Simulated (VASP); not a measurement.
Input of a VASP 6.6.1 run:

The input INCAR:

```
SYSTEM = As2Se
PREC = Accurate
ENCUT = 520
EDIFF = 1E-6
ISMEAR = 0
SIGMA = 0.1
LREAL = .FALSE.
LASPH = .TRUE.
NELM = 80
ALGO = Normal
ISIF = 2
LWAVE = .FALSE.
LCHARG = .FALSE.
GGA = PE
NBANDS = 15
```

KPOINTS

```
Automatic mesh
0
G
  4 4 4
  0 0 0
```

POSCAR

```
As2Se
1.0
    3.7731489500      0.0000000000      0.0000000000
    0.0000000000      3.7731489500      0.0000000000
    0.0000000000      0.0000000000      5.5947404900
As Se
2 1
Direct
    0.5000000000      0.0000000000      0.7777620000
    0.0000000000      0.5000000000      0.2222380000
    0.0000000000      0.0000000000      0.5000000000
```

Potentials or basis: VASP PAW PBE potentials, release 64 (As, Se).

Launch:

```bash
$ cat potpaw_PBE.64/As/POTCAR potpaw_PBE.64/Se/POTCAR > POTCAR
$ mpirun -np 1 vasp_std > vasp.out
```

Problem. Estimate the largest force.

Solution. 1.796 eV/Å.

Problem. Estimate the band gap on the k mesh.

Solution. Zero (bands 8 and 9 overlap by 1.09 eV).

Stress tensor (GPa, compression positive):
```
0.75 0.00 0.00
0.00 0.75 0.00
0.00 0.00 8.17
```

Caveat: the k points lie up to 0.42 Å⁻¹ apart, too coarse for converged energies and pressures of a metal; forces of over 1 eV/Å act on the atoms, so gaps and moduli don't describe the material at rest.

Cost: the PBE single point behind this (3 atoms in its input) took 19 s of wall time on one MPI rank of AMD EPYC 7R13 (Zen 3). The host was shared, so the time is rough.
